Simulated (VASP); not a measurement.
# HPdS (P1) in VASP: single point with r2SCAN

Aim: the single point of HPdS with r2SCAN.

Program: VASP 6.6.1. These are calculated values, not measurements. Logs are shortened: lines on timing, memory, paths and dates and some standing lists are left out, and cuts for length are marked.

### 1 The cell of the first run

The typed cell holds 6 atoms: a = 4.012 Å, b = 3.939 Å, c = 5.574 Å, α = 91.50°, β = 87.29°, γ = 103.22°.

### 2 Single point, r2SCAN

File POSCAR:

```
HPdS
1.0
    2.4974210000      3.1381300000     -0.0980590000
    2.4394690000     -3.0915910000      0.0536090000
    0.0459730000      0.1259720000     -5.5723070000
H Pd S
2 2 2
Direct
    0.3989450000      0.6116030000      0.7583100000
    0.6378930000      0.4299780000      0.2553760000
    0.9887010000      0.9872030000      0.9939560000
    0.0150730000      0.0250380000      0.4976650000
    0.7875840000      0.2062110000      0.7442300000
    0.2000940000      0.7847100000      0.2341920000
```

File INCAR.step1:

```
PREC     = Accurate       # precision mode
ENCUT    = 550            # plane-wave cutoff, eV
ISMEAR   = 0              # smearing method
SIGMA    = 0.0901         # smearing width, eV
LREAL    = False          # projectors in reciprocal space
LASPH    = True           # aspherical terms in the spheres
NELM     = 120            # most SCF steps
NBANDS   = 26             # bands
GGA      = PE             # functional
ALGO     = Normal         # electronic algorithm
EDIFF    = 1E-5           # SCF threshold, eV
LWAVE    = True           # write WAVECAR
LCHARG   = False          # write CHGCAR
GGA_COMPAT= False
```

File INCAR.step2:

```
PREC     = Accurate       # precision mode
ENCUT    = 550            # plane-wave cutoff, eV
EDIFF    = 1E-6           # SCF threshold, eV
ISMEAR   = 0              # smearing method
SIGMA    = 0.0901         # smearing width, eV
LREAL    = False          # projectors in reciprocal space
LASPH    = True           # aspherical terms in the spheres
NELM     = 120            # most SCF steps
ALGO     = Normal         # electronic algorithm
ISIF     = 2              # what is computed and relaxed
LWAVE    = False          # write WAVECAR
LCHARG   = False          # write CHGCAR
METAGGA  = R2SCAN         # meta-GGA
LMIXTAU  = True         
NBANDS   = 26             # bands
ISTART   = 1            
GGA_COMPAT= False
```

File KPOINTS:

```
Automatic mesh
0
Gamma
  5 5 3
  0 0.5 0
```

Potentials or basis: VASP PAW PBE potentials, release 64 (H, Pd, S).

On the command line:

```
$ cat potpaw_PBE.64/H/POTCAR potpaw_PBE.64/Pd/POTCAR potpaw_PBE.64/S/POTCAR > POTCAR
$ cp INCAR.step1 INCAR
$ mpirun -np 1 vasp_std > vasp.out
$ cp INCAR.step2 INCAR
$ mpirun -np 1 vasp_std > vasp.out
```

OUTCAR:

```text
PREC = Accurate
   ENCUT = 550
   EDIFF = 1E-6
   ISMEAR = 0
   LREAL = False
   LASPH = True
   NELM = 120
   ISIF = 2
   METAGGA = R2SCAN
   ISTART = 1

 ion  position               nearest neighbor table
   1  0.399  0.612  0.758-
   2  0.638  0.430  0.255-
   3  0.989  0.987  0.994-   6 1.90   5 1.95   4 2.77   4 2.81
   4  0.015  0.025  0.498-   5 1.83   6 1.94   3 2.77   3 2.81
   5  0.788  0.206  0.744-   4 1.83   3 1.95
   6  0.200  0.785  0.234-   3 1.90   4 1.94

  LATTYP: Found a triclinic cell.
 ALAT       =     4.0118059668
 B/A-ratio  =     1.2306949752
 C/A-ratio  =     1.3893793391
 COS(alpha) =     0.0174604776
 COS(beta)  =     0.0472484370
 COS(gamma) =     0.6300582908

  Lattice vectors:

 A1 = (   2.4974210000,   3.1381300000,  -0.0980590000)
 A2 = (   4.9368900000,   0.0465390000,  -0.0444500000)
 A3 = (   0.0459730000,   0.1259720000,  -5.5723070000)

Analysis of symmetry for initial positions (statically):
=====================================================================
 Subroutine PRICEL returns:
 Original cell was already a primitive cell.

 Routine SETGRP: Setting up the symmetry group for a
 triclinic supercell.

 Subroutine GETGRP returns: Found  1 space group operations
 (whereof  1 operations were pure point group operations)
 out of a pool of  2 trial point group operations.

The static configuration has the point symmetry C_1 .

Analysis of symmetry for dynamics (positions and initial velocities):
=====================================================================
 Subroutine PRICEL returns:
 Original cell was already a primitive cell.

 Routine SETGRP: Setting up the symmetry group for a
 triclinic supercell.

 Subroutine GETGRP returns: Found  1 space group operations
 (whereof  1 operations were pure point group operations)
 out of a pool of  2 trial point group operations.

The dynamic configuration has the point symmetry C_1 .

 Subroutine INISYM returns: Found  1 space group operations
 (whereof  1 operations are pure point group operations),
 and found     1 'primitive' translations

----------------------------------------------------------------------------------------

                                     Primitive cell

  volume of cell :      85.6287

  direct lattice vectors                    reciprocal lattice vectors
     2.497421000  3.138130000 -0.098059000     0.201107163  0.158777815  0.005248645
     2.439469000 -3.091591000  0.053609000     0.204070307 -0.162467627 -0.001989239
     0.045973000  0.125972000 -5.572307000    -0.001575714 -0.004357140 -0.179570386

  length of vectors
     4.011805967  3.938504518  5.573920323     0.256285064  0.260853172  0.179630151

  position of ions in fractional coordinates (direct lattice)
     0.398945000  0.611603000  0.758310000
     0.637893000  0.429978000  0.255376000
     0.988701000  0.987203000  0.993956000
     0.015073000  0.025038000  0.497665000
     0.787584000  0.206211000  0.744230000
     0.200094000  0.784710000  0.234192000

  ion indices of the primitive-cell ions
   primitive index   ion index
                 1           1
                 2           2
                 3           3
                 4           4
                 5           5
                 6           6

----------------------------------------------------------------------------------------

 KPOINTS: Automatic mesh

Automatic generation of k-mesh.
 Grid dimensions read from file:
 generate k-points for:    5    5    3

 Generating k-lattice:

  Cartesian coordinates                     Fractional coordinates (reciprocal lattice)
     0.040221433  0.031755563  0.001049729     0.200000000 -0.000000000  0.000000000
     0.040814061 -0.032493525 -0.000397848    -0.000000000  0.200000000  0.000000000
    -0.000525238 -0.001452380 -0.059856795     0.000000000 -0.000000000  0.333333333

  Length of vectors
     0.051257013  0.052170634  0.059876717

  Shift w.r.t. Gamma in fractional coordinates (k-lattice)
     0.000000000  0.500000000  0.000000000

 Subroutine IBZKPT returns following result:
 ===========================================

 Found     38 irreducible k-points:

 Following reciprocal coordinates:
            Coordinates               Weight
  0.000000  0.100000 -0.000000      2.000000
  0.200000  0.100000 -0.000000      2.000000
  0.400000  0.100000 -0.000000      2.000000
 -0.400000  0.100000  0.000000      2.000000
 -0.200000  0.100000 -0.000000      2.000000
  0.000000  0.300000 -0.000000      2.000000
[... 16 lines left out ...]
 -0.200000  0.300000  0.333333      2.000000
  0.000000  0.500000  0.333333      2.000000
 [... further k-points ...]
   k-points           NKPTS =     38   k-points in BZ     NKDIM =     38   number of bands    NBANDS=     26
   number of dos      NEDOS =    301   number of ions     NIONS =      6
   total plane-waves  NPLWV =  46080
   dimension x,y,z NGX =    32 NGY =   30 NGZ =   48
   dimension x,y,z NGXF=    64 NGYF=   60 NGZF=   96
   ions per type =               2   2   2
   NGX,Y,Z   is equivalent  to a cutoff of  13.26, 12.66, 14.32 a.u.
   NGXF,Y,Z  is equivalent  to a cutoff of  26.52, 25.33, 28.63 a.u.
 SYSTEM =  unknown system
   PREC   = accura    normal or accurate (medium, high low for compatibility)
   ISTART =      1    job   : 0-new  1-cont  2-samecut
   ICHARG =      0    charge: 1-file 2-atom 10-const
   ISPIN  =      1    spin polarized calculation?
   LNONCOLLINEAR =      F non collinear calculations
   LSORBIT =      F    spin-orbit coupling
   LASPH  =      T    aspherical Exc in radial PAW
   ENCUT  =  550.0 eV  40.42 Ry    6.36 a.u.   7.67  7.53 10.66*2*pi/ulx,y,z
   NELM   =    120;   NELMIN=  2; NELMDL=  0     # of ELM steps
   EDIFF  = 0.1E-05   stopping-criterion for ELM
   LREAL  =      F    real-space projection
   EDIFFG = 0.1E-04   stopping-criterion for IOM
   NSW    =      0    number of steps for IOM
   IBRION =     -1    ionic relax: 0-MD 1-quasi-New 2-CG
   NFREE  =      0    steps in history (QN), initial steepest desc. (CG)
   ISIF   =      2    stress and relaxation
   ISYM   =      2    0-nonsym 1-usesym 2-fastsym
   POTIM  = 0.5000    time-step for ionic-motion
   TEBEG  =    0.0;   TEEND  =   0.0 temperature during run
   PSTRESS=    0.0 pullay stress
   NELECT =      34.0000    total number of electrons
   NUPDOWN=      -1.0000    fix difference up-down
   EMIN   =  10.00;   EMAX   =-10.00  energy-range for DOS
   EFERMI =   0.00;   METHOD = LEGACY
   ISMEAR =     0;   SIGMA  =   0.09  broadening in eV -4-tet -1-fermi 0-gaus
   EFERMI_NEDOS =   21; number of points for ismear=-14 and -15
   IALGO  =     38    algorithm
   IMIX   =      4    mixing-type and parameters
     AMIX     =   0.40;   BMIX     =  1.00
     AMIX_MAG =   1.60;   BMIX_MAG =  1.00
  volume/ion in A,a.u.               =      14.27        96.31
  Fermi-wavevector in a.u.,A,eV,Ry     =   1.203265  2.273842 19.699159  1.447847
  Thomas-Fermi vector in A             =   2.339024
   LORBIT       =      0    0 simple, 1 ext, 2 COOP (PROOUT), +10 PAW based schemes
   METAGGA = R2SCAN    functional components
   LHFCALC =     F    Hartree Fock is set to
   AEXX    =    0.0000 exact exchange contribution
   IVDW    =     0    specifies the selected vdW correction
   LEPSILON=     F    determine dielectric tensor
   LRPA    =     F    only Hartree local field effects (RPA)
 non-spin polarized calculation
 Gauss-broadening in eV      SIGMA  =   0.09
  energy-cutoff  :      550.00
  volume of cell :       85.63
 maximum number of plane-waves:      2528
   NGX = 15   NGY = 15   NGZ = 21

 number of electron      33.9999999 magnetization

 Free energy of the ion-electron system (eV)
  ---------------------------------------------------
  ext. energy  EPLUGINS =         0.00000000
  ---------------------------------------------------
  free energy    TOTEN  =       -58.94727072 eV

  energy without entropy =      -58.93687836  energy(sigma->0) =      -58.94207454

 E-fermi :   5.4270     XC(G=0): -11.0095

 val. band max:        5.4124283731   @ k =  -0.0000   0.1000   0.3333
 cond. band min:       5.4379079979   @ k =   0.2000  -0.3000   0.3333
 fundamental gap:      0.0254796248
 Fermi energy:         5.4269786015

 k-point     1 :       0.0000    0.1000   -0.0000
  band No.  band energies     occupation
      1     -11.1705      2.00000
      2      -8.3391      2.00000
      3      -3.5890      2.00000
      4      -2.8671      2.00000
      5      -2.0097      2.00000
      6      -0.5337      2.00000
[... 18 lines left out ...]
     25      15.7124      0.00000
     26      16.2207      0.00000

 k-point     2 :       0.2000    0.1000   -0.0000
  band No.  band energies     occupation
      1     -11.0852      2.00000
      2      -8.3403      2.00000
      3      -3.5338      2.00000
      4      -2.8410      2.00000
      5      -2.1804      2.00000
      6      -0.6304      2.00000
[... 18 lines left out ...]
     25      15.5574      0.00000
     26      15.9517      0.00000

 k-point     3 :       0.4000    0.1000   -0.0000
  band No.  band energies     occupation
      1     -10.9474      2.00000
      2      -8.4006      2.00000
      3      -3.4453      2.00000
      4      -2.5777      2.00000
      5      -2.3062      2.00000
      6      -0.7145      2.00000
[... 572 lines left out ...]
 k-point    23 :      -0.2000    0.3000    0.3333
  band No.  band energies     occupation
      1     -10.4373      2.00000
      2      -9.2810      2.00000
      3      -2.6190      2.00000
      4      -2.0557      2.00000
      5      -1.5574      2.00000
      6      -0.8867      2.00000
[... 18 lines left out ...]
     25      13.7741      0.00000
     26      14.9044      0.00000

 k-point    24 :       0.0000    0.5000    0.3333
  band No.  band energies     occupation
      1     -10.4243      2.00000
      2      -9.2056      2.00000
      3      -2.7217      2.00000
      4      -2.1945      2.00000
      5      -1.8973      2.00000
      6      -0.9949      2.00000
[... 18 lines left out ...]
     25      14.7272      0.00000
     26      15.4916      0.00000

 [... further k-points ...]

------------------------ aborting loop because EDIFF is reached ----------------------------------------

  FORCE on cell =-STRESS in cart. coord.  units (eV):
  Direction    XX          YY          ZZ          XY          YZ          ZX
  --------------------------------------------------------------------------------------
  -------------------------------------------------------------------------------------
  Total       -2.2123261     29.5637347     39.6906171     -0.1075355      3.9224186     -0.0037088
  in kB      -41.3942936    553.1598216    742.6414470     -2.0120699     73.3914160     -0.0693939
  external PRESSURE =     418.1356583 kB  Pullay stress =       0.0000000 kB

 VOLUME and BASIS-vectors are now :
 -----------------------------------------------------------------------------
  energy-cutoff  :      550.00
  volume of cell :       85.63
      direct lattice vectors                 reciprocal lattice vectors
     2.497421000  3.138130000 -0.098059000     0.201107163  0.158777815  0.005248645
     2.439469000 -3.091591000  0.053609000     0.204070307 -0.162467627 -0.001989239
     0.045973000  0.125972000 -5.572307000    -0.001575714 -0.004357140 -0.179570386

 POSITION                                       TOTAL-FORCE (eV/Angst)
 -----------------------------------------------------------------------------------
      2.52318     -0.54336     -4.23187         0.150285      0.419758     -0.008541
      2.65375      0.70465     -1.46253         0.376521     -0.341315      0.117728
      4.92315      0.17585     -5.58266        -0.260772     -1.390517      1.380134
      0.12160      0.03259     -2.77328         1.631488      3.025939      3.532000
      2.50419      1.92777     -4.21325        -1.018718    -14.249424     -4.251110
      2.42476     -1.76858     -1.28254        -0.878803     12.535559     -0.770211
 -----------------------------------------------------------------------------------
    total drift:                               -0.000041     -0.000163     -0.000109

  FREE ENERGIE OF THE ION-ELECTRON SYSTEM (eV)
  ---------------------------------------------------
  free  energy   TOTEN  =       -58.9472707201 eV

  energy  without entropy=      -58.9368783601  energy(sigma->0) =      -58.94207454
```

Wall time 3.9 min (1 thread of Intel Xeon (Emerald Rapids), shared host); peak memory 0.27 GiB.

What came out:

```
Free energy            : -58.9473 eV
Pressure               : 41.8 GPa
Largest force          : 14.905 eV/Å
Band gap on the k mesh : zero (bands 17 and 18 overlap by 0.68 eV)
```

Forces on the atoms (eV/Å):
```
H     0.150   0.420  -0.009
H     0.377  -0.341   0.118
Pd   -0.261  -1.391   1.380
Pd    1.631   3.026   3.532
S    -1.019 -14.249  -4.251
S    -0.879  12.536  -0.770
```

Caveat: the k points lie up to 0.38 Å⁻¹ apart, too coarse for converged energies and pressures of a metal; the PAW data sets were made with another functional, which shifts forces and pressure a little.

The gap in the log of VASP goes by the Fermi energy; the results here count the filled bands.